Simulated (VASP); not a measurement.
# SrBi2O6 (P1) in VASP: a series of runs

SrBi2O6 is run at these levels: PBE; tasks: single point, molecular dynamics.

All numbers are computed with VASP 6.6.1; they aren't measurements. Logs are shortened: lines on timing, memory, paths and dates and some standing lists are left out, and cuts for length are marked.

### Step 1. The cell of the first run

The typed cell holds 9 atoms: a = 5.477 Å, b = 5.431 Å, c = 5.301 Å, α = 90.49°, β = 90.29°, γ = 59.88°.

### Step 2. Single point, PBE

The input, INCAR:

```
PREC = Accurate
ENCUT = 520
EDIFF = 1E-6
ISMEAR = 1
SIGMA = 0.0858
LREAL = F
LASPH = T
NELM = 100
ALGO = Normal
ISIF = 2
LWAVE = F
LCHARG = T
GGA = PE
LELF = T
LVHAR = T
NBANDS = 48
```

The input, KPOINTS:

```
Automatic mesh
0
Gamma
  3 3 3
```

The input, POSCAR:

```
SrBi2O6
1.0
    2.7451510000      4.7392460000     -0.0138100000
   -2.6994700000      4.7128720000     -0.0235490000
    0.0093870000     -0.0207890000      5.3014280000
Sr Bi O
1 2 6
Direct
    0.9963144037      0.0093007872      0.9687561778
    0.3224130165      0.3479938770      0.5235556215
    0.6587915316      0.6509181774      0.4875743636
    0.6138417555      0.3614940609      0.2353322498
    0.9881228146      0.6279449182      0.2748626315
    0.3902374441      0.9955665508      0.2532573819
    0.0060093798      0.4084566813      0.7311071160
    0.3776897137      0.6284272308      0.7326261392
    0.6442227407     -0.0029114346      0.7463479943
```

Potentials or basis: VASP PAW PBE potentials, release 64 (Sr_sv, Bi_d, O).

The run is started by

```
cat potpaw_PBE.64/Sr_sv/POTCAR potpaw_PBE.64/Bi_d/POTCAR potpaw_PBE.64/O/POTCAR > POTCAR
mpirun -np 1 vasp_std > vasp.out
```

OUTCAR:

```text
PREC = Accurate
   ENCUT = 520
   EDIFF = 1E-6
   ISMEAR = 1
   LREAL = F
   LASPH = T
   NELM = 100
   ISIF = 2
   GGA = PE

 ion  position               nearest neighbor table
   1  0.996  0.009  0.969-   9 2.28   8 2.42   4 2.45   7 2.54   6 2.60   5 2.66   7 3.46   2 3.89
                             2 3.94   3 3.96   2 3.97   3 4.05   3 4.07   3 4.15   3 4.17   2 4.29
   2  0.322  0.348  0.524-   7 1.94   8 2.02   5 2.15   9 2.19   4 2.24   6 2.26   3 3.03   3 3.15
                             3 3.28   1 3.89   1 3.94   1 3.97   1 4.29   1 4.29   1 4.34
   3  0.659  0.651  0.488-   8 2.07   5 2.08   6 2.11   7 2.12   4 2.16   9 2.29   2 3.03   2 3.15
                             2 3.28   1 3.96   1 4.05   1 4.07   1 4.15   1 4.17   1 4.30
   4  0.614  0.361  0.235-   3 2.16   2 2.24   1 2.45
   5  0.988  0.628  0.275-   3 2.08   2 2.15   1 2.66
   6  0.390  0.996  0.253-   3 2.11   2 2.26   1 2.60
   7  0.006  0.408  0.731-   2 1.94   3 2.12   1 2.54   1 3.46
   8  0.378  0.628  0.733-   2 2.02   3 2.07   1 2.42
   9  0.644  0.997  0.746-   2 2.19   1 2.28   3 2.29

  LATTYP: Found a triclinic cell.
 ALAT       =     5.4312848687
 B/A-ratio  =     1.0024687933
 C/A-ratio  =     0.9760999836
 COS(alpha) =     0.0035403175
 COS(beta)  =     0.0086184828
 COS(gamma) =     0.4928202311

  Lattice vectors:

 A1 = (   2.6994700000,  -4.7128720000,   0.0235490000)
 A2 = (   5.4446210000,   0.0263740000,   0.0097390000)
 A3 = (   0.0093870000,  -0.0207890000,   5.3014280000)

Analysis of symmetry for initial positions (statically):
=====================================================================
 Subroutine PRICEL returns:
 Original cell was already a primitive cell.

 Routine SETGRP: Setting up the symmetry group for a
 triclinic supercell.

 Subroutine GETGRP returns: Found  1 space group operations
 (whereof  1 operations were pure point group operations)
 out of a pool of  2 trial point group operations.

The static configuration has the point symmetry C_1 .

Analysis of symmetry for dynamics (positions and initial velocities):
=====================================================================
 Subroutine PRICEL returns:
 Original cell was already a primitive cell.

 Routine SETGRP: Setting up the symmetry group for a
 triclinic supercell.

 Subroutine GETGRP returns: Found  1 space group operations
 (whereof  1 operations were pure point group operations)
 out of a pool of  2 trial point group operations.

The dynamic configuration has the point symmetry C_1 .

 Subroutine INISYM returns: Found  1 space group operations
 (whereof  1 operations are pure point group operations),
 and found     1 'primitive' translations

----------------------------------------------------------------------------------------

                                     Primitive cell

  volume of cell :     136.4085

  direct lattice vectors                    reciprocal lattice vectors
     2.745151000  4.739246000 -0.013810000     0.183159161  0.104911551  0.000087088
    -2.699470000  4.712872000 -0.023549000    -0.184185654  0.106689485  0.000744501
     0.009387000 -0.020789000  5.301428000    -0.000341033  0.000747206  0.188631956

  length of vectors
     5.476905821  5.431284869  5.301477071     0.211077520  0.212855715  0.188633745

  position of ions in fractional coordinates (direct lattice)
     0.996314404  0.009300787  0.968756178
     0.322413017  0.347993877  0.523555622
     0.658791532  0.650918177  0.487574364
     0.613841755  0.361494061  0.235332250
     0.988122815  0.627944918  0.274862631
     0.390237444  0.995566551  0.253257382
     0.006009380  0.408456681  0.731107116
     0.377689714  0.628427231  0.732626139
     0.644222741  0.997088565  0.746347994

  ion indices of the primitive-cell ions
   primitive index   ion index
                 1           1
                 2           2
                 3           3
                 4           4
                 5           5
                 6           6
                 7           7
                 8           8
                 9           9

----------------------------------------------------------------------------------------

 KPOINTS: Automatic mesh

Automatic generation of k-mesh.
 Grid dimensions read from file:
 generate k-points for:    3    3    3

 Generating k-lattice:

  Cartesian coordinates                     Fractional coordinates (reciprocal lattice)
     0.061053054  0.034970517  0.000029029     0.333333333  0.000000000 -0.000000000
    -0.061395218  0.035563162  0.000248167    -0.000000000  0.333333333  0.000000000
    -0.000113678  0.000249069  0.062877319     0.000000000  0.000000000  0.333333333

  Length of vectors
     0.070359173  0.070951905  0.062877915

  Shift w.r.t. Gamma in fractional coordinates (k-lattice)
     0.000000000  0.000000000  0.000000000

 Subroutine IBZKPT returns following result:
 ===========================================

 Found     14 irreducible k-points:

 Following reciprocal coordinates:
            Coordinates               Weight
  0.000000  0.000000  0.000000      1.000000
  0.333333 -0.000000 -0.000000      2.000000
 -0.000000  0.333333  0.000000      2.000000
  0.333333  0.333333 -0.000000      2.000000
 -0.333333  0.333333 -0.000000      2.000000
  0.000000 -0.000000  0.333333      2.000000
  0.333333 -0.000000  0.333333      2.000000
 -0.333333 -0.000000  0.333333      2.000000
  0.000000  0.333333  0.333333      2.000000
  0.333333  0.333333  0.333333      2.000000
 -0.333333  0.333333  0.333333      2.000000
 -0.000000 -0.333333  0.333333      2.000000
  0.333333 -0.333333  0.333333      2.000000
 -0.333333 -0.333333  0.333333      2.000000
   k-points           NKPTS =     14   k-points in BZ     NKDIM =     14   number of bands    NBANDS=     48
   number of dos      NEDOS =    301   number of ions     NIONS =      9
   total plane-waves  NPLWV =  67200
   dimension x,y,z NGX =    42 NGY =   40 NGZ =   40
   dimension x,y,z NGXF=    84 NGYF=   80 NGZF=   80
   ions per type =               1   2   6
   NGX,Y,Z   is equivalent  to a cutoff of  12.75, 12.24, 12.54 a.u.
   NGXF,Y,Z  is equivalent  to a cutoff of  25.50, 24.49, 25.09 a.u.
 SYSTEM =  unknown system
   PREC   = accura    normal or accurate (medium, high low for compatibility)
   ISTART =      0    job   : 0-new  1-cont  2-samecut
   ICHARG =      2    charge: 1-file 2-atom 10-const
   ISPIN  =      1    spin polarized calculation?
   LNONCOLLINEAR =      F non collinear calculations
   LSORBIT =      F    spin-orbit coupling
   LASPH  =      T    aspherical Exc in radial PAW
   ENCUT  =  520.0 eV  38.22 Ry    6.18 a.u.  10.18 10.10  9.86*2*pi/ulx,y,z
   NELM   =    100;   NELMIN=  2; NELMDL= -5     # of ELM steps
   EDIFF  = 0.1E-05   stopping-criterion for ELM
   LREAL  =      F    real-space projection
   EDIFFG = 0.1E-04   stopping-criterion for IOM
   NSW    =      0    number of steps for IOM
   IBRION =     -1    ionic relax: 0-MD 1-quasi-New 2-CG
   NFREE  =      0    steps in history (QN), initial steepest desc. (CG)
   ISIF   =      2    stress and relaxation
   ISYM   =      2    0-nonsym 1-usesym 2-fastsym
   POTIM  = 0.5000    time-step for ionic-motion
   TEBEG  =    0.0;   TEEND  =   0.0 temperature during run
   PSTRESS=    0.0 pullay stress
   NELECT =      76.0000    total number of electrons
   NUPDOWN=      -1.0000    fix difference up-down
   EMIN   =  10.00;   EMAX   =-10.00  energy-range for DOS
   EFERMI =   0.00;   METHOD = LEGACY
   ISMEAR =     1;   SIGMA  =   0.09  broadening in eV -4-tet -1-fermi 0-gaus
   EFERMI_NEDOS =   21; number of points for ismear=-14 and -15
   IALGO  =     38    algorithm
   IMIX   =      4    mixing-type and parameters
     AMIX     =   0.40;   BMIX     =  1.00
     AMIX_MAG =   1.60;   BMIX_MAG =  1.00
  volume/ion in A,a.u.               =      15.16       102.28
  Fermi-wavevector in a.u.,A,eV,Ry     =   1.347097  2.545644 24.690093  1.814671
  Thomas-Fermi vector in A             =   2.474875
   LORBIT       =      0    0 simple, 1 ext, 2 COOP (PROOUT), +10 PAW based schemes
   GGA     = PE    functional components
   LHFCALC =     F    Hartree Fock is set to
   AEXX    =    0.0000 exact exchange contribution
   IVDW    =     0    specifies the selected vdW correction
   LEPSILON=     F    determine dielectric tensor
   LRPA    =     F    only Hartree local field effects (RPA)
 non-spin polarized calculation
 Methfessel and Paxton  Order N= 1 SIGMA  =   0.09
  energy-cutoff  :      520.00
  volume of cell :      136.41
 maximum number of plane-waves:      3693
 NGX is ok and might be reduce to    42
   NGX = 21   NGY = 21   NGZ = 19

 number of electron      76.0000008 magnetization

 Free energy of the ion-electron system (eV)
  ---------------------------------------------------
  ext. energy  EPLUGINS =         0.00000000
  ---------------------------------------------------
  free energy    TOTEN  =       -49.82102600 eV

  energy without entropy =      -49.82693159  energy(sigma->0) =      -49.82299453

 E-fermi :   2.9947     XC(G=0): -10.0570

 val. band max:        2.9512640119   @ k =   0.3333   0.3333  -0.0000
 cond. band min:       4.1026237539   @ k =   0.0000   0.0000   0.0000
 fundamental gap:      1.1513597420
 Fermi energy:         2.9947496724

 k-point     1 :       0.0000    0.0000    0.0000
  band No.  band energies     occupation
      1     -28.6447      2.00000
      2     -19.5670      2.00000
      3     -19.1969      2.00000
      4     -19.0941      2.00000
      5     -19.0271      2.00000
      6     -18.7487      2.00000
[... 40 lines left out ...]
     47      12.0795      0.00000
     48      12.1999      0.00000

 k-point     2 :       0.3333   -0.0000   -0.0000
  band No.  band energies     occupation
      1     -28.6441      2.00000
      2     -19.5567      2.00000
      3     -19.4112      2.00000
      4     -18.9663      2.00000
      5     -18.9157      2.00000
      6     -18.8172      2.00000
[... 604 lines left out ...]
 k-point    14 :      -0.3333   -0.3333    0.3333
  band No.  band energies     occupation
      1     -28.6439      2.00000
      2     -19.5633      2.00000
      3     -19.4185      2.00000
      4     -18.9814      2.00000
      5     -18.8876      2.00000
      6     -18.8166      2.00000
[... 40 lines left out ...]
     47      11.8251      0.00000
     48      12.2174      0.00000

------------------------ aborting loop because EDIFF is reached ----------------------------------------

  FORCE on cell =-STRESS in cart. coord.  units (eV):
  Direction    XX          YY          ZZ          XY          YZ          ZX
  --------------------------------------------------------------------------------------
  -------------------------------------------------------------------------------------
  Total        8.5122021     13.7428262      2.9000976      3.6319457     -3.2006156     -2.1480264
  in kB       99.9795446    161.4155159     34.0629168     42.6587941    -37.5926333    -25.2295111
  external PRESSURE =      98.4859925 kB  Pullay stress =       0.0000000 kB

 VOLUME and BASIS-vectors are now :
 -----------------------------------------------------------------------------
  energy-cutoff  :      520.00
  volume of cell :      136.41
      direct lattice vectors                 reciprocal lattice vectors
     2.745151000  4.739246000 -0.013810000     0.183159161  0.104911551  0.000087088
    -2.699470000  4.712872000 -0.023549000    -0.184185654  0.106689485  0.000744501
     0.009387000 -0.020789000  5.301428000    -0.000341033  0.000747206  0.188631956

 POSITION                                       TOTAL-FORCE (eV/Angst)
 -----------------------------------------------------------------------------------
      2.71902      4.74547      5.12181         0.319206      0.441439      1.433121
     -0.04941      3.15716      2.76294         3.578972     -0.557372     -3.813167
      0.05592      6.17973      2.56041        -1.029497      2.336814     -1.480975
      0.71146      4.60793      1.23061        -0.684519      0.425650      2.055846
      1.02001      7.63667      1.42873         0.552225      0.657540     -0.003812
     -1.61386      6.53614      1.31379        -0.556675     -0.224863      1.351096
     -1.07926      1.93828      3.86621        -0.870560     -2.586373      1.973822
     -0.65273      4.73643      3.86395        -0.236362      0.851064      0.499469
     -0.91612      7.73676      3.92433        -1.072789     -1.343899     -2.015399
 -----------------------------------------------------------------------------------
    total drift:                               -0.000805     -0.000139     -0.000362

  FREE ENERGIE OF THE ION-ELECTRON SYSTEM (eV)
  ---------------------------------------------------
  free  energy   TOTEN  =       -49.8210260034 eV

  energy  without entropy=      -49.8269315916  energy(sigma->0) =      -49.82299453
```

Run time: 95 s. Hardware: 1 thread of Intel Xeon Platinum 8488C (Sapphire Rapids), shared host; peak memory 0.28 GiB.

Results:

```yaml
Free_energy: -49.8210 eV
Pressure: 9.8 GPa
Largest_force: 5.259 eV/Å
Band_gap_on_the_k_mesh: 1.15 eV, indirect (least direct gap 1.20 eV)
```

Forces in eV/Å, atoms in the order of the input:
```
Sr   0.319  0.441  1.433
Bi   3.579 -0.557 -3.813
Bi  -1.029  2.337 -1.481
O   -0.685  0.426  2.056
O    0.552  0.658 -0.004
O   -0.557 -0.225  1.351
O   -0.871 -2.586  1.974
O   -0.236  0.851  0.499
O   -1.073 -1.344 -2.015
```

Levels at points of the mesh, in eV from the valence-band top:
```
           k point  band 35  band 36  band 37  band 38  band 39  band 40  band 41  band 42
(0.00, 0.00, 0.00)    -0.53    -0.31    -0.13    -0.05     1.15     2.65     6.33     6.74
```

Caveat: the k points lie up to 0.45 Å⁻¹ apart; spin-orbit coupling is left out, which moves the levels of the heavy elements; forces of over 1 eV/Å act on the atoms, so gaps and moduli don't describe the material at rest. A k mesh can miss the band edges.

### Step 3. Single point, PBE

The input, INCAR:

```
  PREC = Accurate
  ENCUT = 520
  EDIFF = 1E-6
  ISMEAR = 1
  SIGMA = 0.0858
  LREAL = F
  LASPH = T
  NELM = 100
  ALGO = Normal
  ISIF = 2
  LWAVE = F
  LCHARG = F
  GGA = PE
  NBANDS = 48
```

KPOINTS is that of step 2.

The input, POSCAR:

```
SrBi2O6
1.0
    2.7451510000      4.7392460000     -0.0138100000
   -2.6994700000      4.7128720000     -0.0235490000
    0.0093870000     -0.0207890000      5.3014280000
Sr Bi O
1 2 6
Direct
    0.9966076628      0.0029369428      0.9741841847
    0.3246031521      0.3442317298      0.5191818285
    0.6562908580      0.6553384121      0.4908786729
    0.6012784106      0.3660700098      0.2096494072
    0.9882364884      0.6294503123      0.2594918711
    0.4001324022      1.0001458908      0.2538578783
   -0.0017560898      0.4125452538      0.7299742214
    0.3796133989      0.6627332605      0.7609942390
    0.6550689095     -0.0257101611      0.7438073389
```

Potentials or basis: VASP PAW PBE potentials, release 64 (Sr_sv, Bi_d, O).

The run is started by

```
cat potpaw_PBE.64/Sr_sv/POTCAR potpaw_PBE.64/Bi_d/POTCAR potpaw_PBE.64/O/POTCAR > POTCAR
mpirun -np 1 vasp_std > vasp.out
```

Run time: 97 s. Hardware: 1 thread of Intel Xeon Platinum 8488C (Sapphire Rapids), shared host; peak memory 0.29 GiB.

Results (log left out):

* Free energy: -49.2373 eV
* Pressure: 7.1 GPa
* Largest force: 3.428 eV/Å
* Band gap on the k mesh: 0.77 eV, indirect (least direct gap 0.83 eV)

Forces on the atoms (eV/Å):
```
Sr  -0.256  0.504  1.584
Bi   2.049  0.843 -2.368
Bi  -0.593  1.709 -2.190
O   -1.059  0.784  3.164
O    0.756  0.116  1.100
O   -0.755 -0.573  1.132
O    0.229 -1.744  1.420
O    1.517 -1.286 -1.963
O   -1.888 -0.354 -1.879
```

Stress tensor (GPa, compression positive):
```
10.81  4.13 -1.61
 4.13 11.94 -4.27
-1.61 -4.27 -1.47
```

Levels at points of the mesh, in eV from the valence-band top:
```
           k point  band 35  band 36  band 37  band 38  band 39  band 40  band 41  band 42
(0.00, 0.00, 0.00)    -0.61    -0.30    -0.15    -0.06     0.77     2.07     5.62     6.24
```

Caveat: the k points lie up to 0.45 Å⁻¹ apart; spin-orbit coupling is left out, which moves the levels of the heavy elements; forces of over 1 eV/Å act on the atoms, so gaps and moduli don't describe the material at rest.

### Step 4. Single point, PBE

Edit INCAR of step 3 so:

```diff
@@ -2,3 +2,3 @@
   ENCUT = 520
-  EDIFF = 1E-6
+  EDIFF = 1E-7
   ISMEAR = 1
```

KPOINTS is that of step 3.

The input, POSCAR:

```
SrBi2O6
1.0
    2.7451510000      4.7392460000     -0.0138100000
   -2.6994700000      4.7128720000     -0.0235490000
    0.0093870000     -0.0207890000      5.3014280000
Sr Bi O
1 2 6
Direct
    0.9968836809     -0.0021329744      0.9800645664
    0.3273064805      0.3404406381      0.5146028842
    0.6542749899      0.6596547915      0.4929878795
    0.5881049419      0.3763095392      0.2013894073
    0.9917833265      0.6278945031      0.2510262924
    0.4041609242      1.0058063889      0.2595512373
   -0.0119764875      0.4109445103      0.7350211937
    0.3842794452      0.6834653012      0.7773488244
    0.6557298976     -0.0382797746      0.7334944810
```

The run is started by

```
cat potpaw_PBE.64/Sr_sv/POTCAR potpaw_PBE.64/Bi_d/POTCAR potpaw_PBE.64/O/POTCAR > POTCAR
mpirun -np 1 vasp_std > vasp.out
```

Wall time 1.8 min (1 thread of Intel Xeon Platinum 8488C (Sapphire Rapids), shared host); peak memory 0.28 GiB.

Results (log left out):

| Quantity | Value |
| --- | --- |
| Free energy | -48.7687 eV |
| Pressure | 7.4 GPa |
| Largest force | 3.697 eV/Å |
| Band gap on the k mesh | 0.63 eV, indirect (least direct gap 0.67 eV) |

Forces in eV/Å, atoms in the order of the input:
```
Sr  -0.824  0.222  1.491
Bi   0.680  0.543 -1.326
Bi   0.168  0.887 -2.554
O   -0.865  0.894  3.217
O    0.688 -0.316  1.681
O   -0.768 -0.970  0.461
O    1.119 -0.695  0.435
O    1.966 -1.762 -2.588
O   -2.164  1.196 -0.817
```

Stress tensor (GPa, compression positive):
```
12.06  1.83 -1.26
 1.83 11.96 -2.35
-1.26 -2.35 -1.83
```

Levels at points of the mesh, in eV from the valence-band top:
| k point | band 34 | band 35 | band 36 | band 37 | band 38 | band 39 | band 40 | band 41 | band 42 | band 43 |
| --- | --- | --- | --- | --- | --- | --- | --- | --- | --- | --- |
| (0.00, 0.00, 0.00) | -0.63 | -0.54 | -0.27 | -0.18 | -0.04 | 0.63 | 1.97 | 5.35 | 6.18 | 6.63 |

Caveat: the k points lie up to 0.45 Å⁻¹ apart; spin-orbit coupling is left out, which moves the levels of the heavy elements; forces of over 1 eV/Å act on the atoms, so gaps and moduli don't describe the material at rest. A k mesh can miss the band edges.

[end of part 1 of 2]
